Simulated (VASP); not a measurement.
# TiAs (P6_3/mmc) in VASP: single point with LDA

Aim: the single point of TiAs with LDA.

Program: VASP 6.6.1. These are calculated values, not measurements. Logs are shortened: lines on timing, memory, paths and dates and some standing lists are left out, and cuts for length are marked.

## Step 1: The cell of the first run

Symmetry: P6_3/mmc, No. 194, hexagonal system. Conventional cell: a = 3.680 Å, b = 3.680 Å, c = 6.024 Å, α = 90.00°, β = 90.00°, γ = 120.00°. Within 3.4 Å of Ti (site symmetry -3m) lie 6 As at 2.60 Å and 2 Ti at 3.01 Å. Within 3.4 Å of As (site symmetry -6m2) lie 6 Ti at 2.60 Å.

## Step 2: Single point, LDA

The input, INCAR:

```
SYSTEM = TiAs
PREC = Accurate
ENCUT = 500
EDIFF = 1E-6
ISMEAR = -1
SIGMA = 0.1
LREAL = .FALSE.
LASPH = .TRUE.
NELM = 120
ALGO = Normal
ISIF = 2
LWAVE = .FALSE.
LCHARG = .FALSE.
GGA = CA
NBANDS = 25
GGA_COMPAT = .FALSE.
```

The input, KPOINTS:

```
Automatic mesh
0
G
  7 7 4
  0 0 0
```

The input, POSCAR:

```
TiAs
1.0
    3.6801880000      0.0000000000      0.0000000000
   -1.8400940000      3.1871362987      0.0000000000
    0.0000000000      0.0000000000      6.0236670000
Ti As
2 2
Direct
    0.0000000000      0.0000000000      0.5000000000
    0.0000000000      0.0000000000      0.0000000000
    0.6666666667      0.3333333333      0.7500000000
    0.3333333333      0.6666666667      0.2500000000
```

Potentials or basis: VASP PAW LDA potentials, release 64 (Ti_sv, As).

Started as:

```console
cat potpaw_LDA.64/Ti_sv/POTCAR potpaw_LDA.64/As/POTCAR > POTCAR
mpirun -np 1 vasp_std > vasp.out
```

OUTCAR:

```text
SYSTEM = TiAs
   PREC = Accurate
   ENCUT = 500
   EDIFF = 1E-6
   ISMEAR = -1
   LREAL = .FALSE.
   LASPH = .TRUE.
   NELM = 120
   ISIF = 2
   GGA = CA

 ion  position               nearest neighbor table
   1  0.000  0.000  0.500-   3 2.60   4 2.60   4 2.60   3 2.60   3 2.60   4 2.60
   2  0.000  0.000  0.000-   3 2.60   4 2.60   4 2.60   3 2.60   3 2.60   4 2.60
   3  0.667  0.333  0.750-   1 2.60   2 2.60   1 2.60   2 2.60   1 2.60   2 2.60
   4  0.333  0.667  0.250-   1 2.60   2 2.60   1 2.60   2 2.60   1 2.60   2 2.60

  LATTYP: Found a hexagonal cell.
 ALAT       =     3.6801880000
 C/A-ratio  =     1.6367824144

  Lattice vectors:

 A1 = (   3.6801880000,   0.0000000000,   0.0000000000)
 A2 = (  -1.8400940000,   3.1871362987,   0.0000000000)
 A3 = (   0.0000000000,   0.0000000000,   6.0236670000)

Analysis of symmetry for initial positions (statically):
=====================================================================
 Subroutine PRICEL returns:
 Original cell was already a primitive cell.

 Routine SETGRP: Setting up the symmetry group for a
 hexagonal supercell.

 Subroutine GETGRP returns: Found 24 space group operations
 (whereof 12 operations were pure point group operations)
 out of a pool of 24 trial point group operations.

The static configuration has the point symmetry D_3d.
 The point group associated with its full space group is D_6h.

Analysis of symmetry for dynamics (positions and initial velocities):
=====================================================================
 Subroutine PRICEL returns:
 Original cell was already a primitive cell.

 Routine SETGRP: Setting up the symmetry group for a
 hexagonal supercell.

 Subroutine GETGRP returns: Found 24 space group operations
 (whereof 12 operations were pure point group operations)
 out of a pool of 24 trial point group operations.

The dynamic configuration has the point symmetry D_3d.
 The point group associated with its full space group is D_6h.

 Subroutine INISYM returns: Found 24 space group operations
 (whereof 12 operations are pure point group operations),
 and found     1 'primitive' translations

----------------------------------------------------------------------------------------

                                     Primitive cell

  volume of cell :      70.6532

  direct lattice vectors                    reciprocal lattice vectors
     3.680188000  0.000000000  0.000000000     0.271725249  0.156880646  0.000000000
    -1.840094000  3.187136299  0.000000000     0.000000000  0.313761291  0.000000000
     0.000000000  0.000000000  6.023667000     0.000000000  0.000000000  0.166011833

  length of vectors
     3.680188000  3.680188000  6.023667000     0.313761291  0.313761291  0.166011833

  position of ions in fractional coordinates (direct lattice)
     0.000000000  0.000000000  0.500000000
     0.000000000  0.000000000  0.000000000
     0.666666667  0.333333333  0.750000000
     0.333333333  0.666666667  0.250000000

  ion indices of the primitive-cell ions
   primitive index   ion index
                 1           1
                 2           2
                 3           3
                 4           4

----------------------------------------------------------------------------------------

 KPOINTS: Automatic mesh

Automatic generation of k-mesh.
 Grid dimensions read from file:
 generate k-points for:    7    7    4

 Generating k-lattice:

  Cartesian coordinates                     Fractional coordinates (reciprocal lattice)
     0.038817893  0.022411521  0.000000000     0.142857143  0.000000000  0.000000000
     0.000000000  0.044823042  0.000000000     0.000000000  0.142857143  0.000000000
     0.000000000  0.000000000  0.041502958     0.000000000  0.000000000  0.250000000

  Length of vectors
     0.044823042  0.044823042  0.041502958

  Shift w.r.t. Gamma in fractional coordinates (k-lattice)
     0.000000000  0.000000000  0.000000000

 Subroutine IBZKPT returns following result:
 ===========================================

 Found     24 irreducible k-points:

 Following reciprocal coordinates:
            Coordinates               Weight
  0.000000  0.000000  0.000000      1.000000
  0.142857  0.000000  0.000000      6.000000
  0.285714 -0.000000  0.000000      6.000000
  0.428571  0.000000  0.000000      6.000000
  0.142857  0.142857  0.000000      6.000000
  0.285714  0.142857  0.000000     12.000000
[... 16 lines left out ...]
  0.428571  0.142857  0.500000      6.000000
  0.285714  0.285714  0.500000      6.000000
   k-points           NKPTS =     24   k-points in BZ     NKDIM =     24   number of bands    NBANDS=     25
   number of dos      NEDOS =    301   number of ions     NIONS =      4
   total plane-waves  NPLWV =  37632
   dimension x,y,z NGX =    28 NGY =   28 NGZ =   48
   dimension x,y,z NGXF=    56 NGYF=   56 NGZF=   96
   ions per type =               2   2
   NGX,Y,Z   is equivalent  to a cutoff of  12.65, 12.65, 13.25 a.u.
   NGXF,Y,Z  is equivalent  to a cutoff of  25.30, 25.30, 26.49 a.u.
 SYSTEM =  TiAs
   PREC   = accura    normal or accurate (medium, high low for compatibility)
   ISTART =      0    job   : 0-new  1-cont  2-samecut
   ICHARG =      2    charge: 1-file 2-atom 10-const
   ISPIN  =      1    spin polarized calculation?
   LNONCOLLINEAR =      F non collinear calculations
   LSORBIT =      F    spin-orbit coupling
   LASPH  =      T    aspherical Exc in radial PAW
   ENCUT  =  500.0 eV  36.75 Ry    6.06 a.u.   6.71  6.71 10.98*2*pi/ulx,y,z
   NELM   =    120;   NELMIN=  2; NELMDL= -5     # of ELM steps
   EDIFF  = 0.1E-05   stopping-criterion for ELM
   LREAL  =      F    real-space projection
   EDIFFG = 0.1E-04   stopping-criterion for IOM
   NSW    =      0    number of steps for IOM
   IBRION =     -1    ionic relax: 0-MD 1-quasi-New 2-CG
   NFREE  =      0    steps in history (QN), initial steepest desc. (CG)
   ISIF   =      2    stress and relaxation
   ISYM   =      2    0-nonsym 1-usesym 2-fastsym
   POTIM  = 0.5000    time-step for ionic-motion
   TEBEG  =    0.0;   TEEND  =   0.0 temperature during run
   PSTRESS=    0.0 pullay stress
   NELECT =      34.0000    total number of electrons
   NUPDOWN=      -1.0000    fix difference up-down
   EMIN   =  10.00;   EMAX   =-10.00  energy-range for DOS
   EFERMI =   0.00;   METHOD = LEGACY
   ISMEAR =    -1;   SIGMA  =   0.10  broadening in eV -4-tet -1-fermi 0-gaus
   EFERMI_NEDOS =   21; number of points for ismear=-14 and -15
   IALGO  =     38    algorithm
   IMIX   =      4    mixing-type and parameters
     AMIX     =   0.40;   BMIX     =  1.00
     AMIX_MAG =   1.60;   BMIX_MAG =  1.00
  volume/ion in A,a.u.               =      17.66       119.20
  Fermi-wavevector in a.u.,A,eV,Ry     =   1.282893  2.424317 22.392682  1.645816
  Thomas-Fermi vector in A             =   2.415178
   LORBIT       =      0    0 simple, 1 ext, 2 COOP (PROOUT), +10 PAW based schemes
   GGA     = CA    functional components
   LHFCALC =     F    Hartree Fock is set to
   AEXX    =    0.0000 exact exchange contribution
   IVDW    =     0    specifies the selected vdW correction
   LEPSILON=     F    determine dielectric tensor
   LRPA    =     F    only Hartree local field effects (RPA)
 non-spin polarized calculation
  energy-cutoff  :      500.00
  volume of cell :       70.65
 maximum number of plane-waves:      1822
 NGX is ok and might be reduce to    28

 number of electron      34.0000002 magnetization

 Free energy of the ion-electron system (eV)
  ---------------------------------------------------
  ext. energy  EPLUGINS =         0.00000000
  ---------------------------------------------------
  free energy    TOTEN  =       -31.83583305 eV

  energy without entropy =      -31.74173910  energy(sigma->0) =      -31.78878608

 E-fermi :   7.4968     XC(G=0): -11.3137

 val. band max:        7.4614227285   @ k =   0.0000   0.0000   0.2500
 cond. band min:       7.5130703366   @ k =   0.1429   0.1429   0.5000
 fundamental gap:      0.0516476082
 Fermi energy:         7.4968293306

 k-point     1 :       0.0000    0.0000    0.0000
  band No.  band energies     occupation
      1     -49.1085      2.00000
      2     -49.0789      2.00000
      3     -25.8074      2.00000
      4     -25.8074      2.00000
      5     -25.7845      2.00000
      6     -25.7761      2.00000
[... 17 lines left out ...]
     24      10.6133      0.00000
     25      11.8410      0.00000

 k-point     2 :       0.1429    0.0000    0.0000
  band No.  band energies     occupation
      1     -49.1075      2.00000
      2     -49.0780      2.00000
      3     -25.8204      2.00000
      4     -25.8105      2.00000
      5     -25.7868      2.00000
      6     -25.7810      2.00000
[... 17 lines left out ...]
     24      10.5589      0.00000
     25      11.3026      0.00000

 k-point     3 :       0.2857   -0.0000    0.0000
  band No.  band energies     occupation
      1     -49.1054      2.00000
      2     -49.0760      2.00000
      3     -25.8494      2.00000
      4     -25.8173      2.00000
      5     -25.8107      2.00000
      6     -25.7838      2.00000
[... 17 lines left out ...]
     24      10.3728      0.00000
     25      11.3555      0.00000

 k-point     4 :       0.4286    0.0000    0.0000
  band No.  band energies     occupation
      1     -49.1036      2.00000
      2     -49.0744      2.00000
      3     -25.8725      2.00000
      4     -25.8297      2.00000
      5     -25.8228      2.00000
      6     -25.7880      2.00000
[... 17 lines left out ...]
     24      10.3362      0.00000
     25      11.7505      0.00000

 k-point     5 :       0.1429    0.1429    0.0000
  band No.  band energies     occupation
      1     -49.1060      2.00000
      2     -49.0766      2.00000
      3     -25.8395      2.00000
      4     -25.8173      2.00000
      5     -25.8025      2.00000
      6     -25.7839      2.00000
[... 17 lines left out ...]
     24      10.9758      0.00000
     25      11.0265      0.00000

 k-point     6 :       0.2857    0.1429    0.0000
  band No.  band energies     occupation
      1     -49.1040      2.00000
      2     -49.0748      2.00000
      3     -25.8618      2.00000
      4     -25.8272      2.00000
      5     -25.8208      2.00000
      6     -25.7918      2.00000
[... 17 lines left out ...]
     24      10.4150      0.00000
     25      11.4850      0.00000
[... 393 lines left out ...]
 k-point    21 :       0.1429    0.1429    0.5000
  band No.  band energies     occupation
      1     -49.0913      2.00000
      2     -49.0913      2.00000
      3     -25.8211      2.00000
      4     -25.8211      2.00000
      5     -25.8006      2.00000
      6     -25.8006      2.00000
[... 17 lines left out ...]
     24      10.0459      0.00000
     25      11.1831      0.00000

 k-point    22 :       0.2857    0.1429    0.5000
  band No.  band energies     occupation
      1     -49.0894      2.00000
      2     -49.0894      2.00000
      3     -25.8414      2.00000
      4     -25.8414      2.00000
      5     -25.8095      2.00000
      6     -25.8095      2.00000
[... 17 lines left out ...]
     24      10.0273      0.00000
     25      11.4462      0.00000

 k-point    23 :       0.4286    0.1429    0.5000
  band No.  band energies     occupation
      1     -49.0886      2.00000
      2     -49.0886      2.00000
      3     -25.8502      2.00000
      4     -25.8502      2.00000
      5     -25.8136      2.00000
      6     -25.8136      2.00000
[... 17 lines left out ...]
     24       9.9120      0.00000
     25      11.9532      0.00000

 k-point    24 :       0.2857    0.2857    0.5000
  band No.  band energies     occupation
      1     -49.0884      2.00000
      2     -49.0884      2.00000
      3     -25.8417      2.00000
      4     -25.8417      2.00000
      5     -25.8254      2.00000
      6     -25.8254      2.00000
[... 17 lines left out ...]
     24       9.6480      0.00000
     25      12.1408      0.00000

------------------------ aborting loop because EDIFF is reached ----------------------------------------

  FORCE on cell =-STRESS in cart. coord.  units (eV):
  Direction    XX          YY          ZZ          XY          YZ          ZX
  --------------------------------------------------------------------------------------
  -------------------------------------------------------------------------------------
  Total       -3.0058230     -3.0058230     -2.3288515      0.0000000     -0.0000000      0.0000000
  in kB      -68.1620091    -68.1620091    -52.8105612      0.0000000     -0.0000000      0.0000000
  external PRESSURE =     -63.0448598 kB  Pullay stress =       0.0000000 kB

 VOLUME and BASIS-vectors are now :
 -----------------------------------------------------------------------------
  energy-cutoff  :      500.00
  volume of cell :       70.65
      direct lattice vectors                 reciprocal lattice vectors
     3.680188000  0.000000000  0.000000000     0.271725249  0.156880646  0.000000000
    -1.840094000  3.187136299  0.000000000     0.000000000  0.313761291  0.000000000
     0.000000000  0.000000000  6.023667000     0.000000000  0.000000000  0.166011833

 POSITION                                       TOTAL-FORCE (eV/Angst)
 -----------------------------------------------------------------------------------
      0.00000      0.00000      3.01183        -0.000000      0.000000     -0.000000
      0.00000      0.00000      0.00000        -0.000000      0.000000     -0.000000
      1.84009      1.06238      4.51775         0.000000     -0.000000      0.000000
     -0.00000      2.12476      1.50592         0.000000      0.000000     -0.000000
 -----------------------------------------------------------------------------------
    total drift:                               -0.000000      0.000000      0.000000

  FREE ENERGIE OF THE ION-ELECTRON SYSTEM (eV)
  ---------------------------------------------------
  free  energy   TOTEN  =       -31.8358330525 eV

  energy  without entropy=      -31.7417391047  energy(sigma->0) =      -31.78878608
```

Run time: 43 s. Hardware: 1 thread of Intel Xeon 8481C, shared host; peak memory 0.18 GiB.

Results:

```
Free energy            : -31.8358 eV
Pressure               : -6.3 GPa
Band gap on the k mesh : zero (bands 17 and 18 overlap by 0.70 eV)
```

Levels at points of the mesh, in eV from the Fermi level:
```csv
k point,band 15,band 16,band 17,band 18,band 19,band 20
"(0.00, 0.00, 0.00)",-0.20,-0.20,-0.04,-0.04,0.84,0.89
"(0.00, 0.00, 0.50)",-1.95,-1.95,0.40,0.40,0.40,0.40
```

Caveat: the cell stands under tension.

The gap in the log of VASP goes by the Fermi energy; the results here count the filled bands.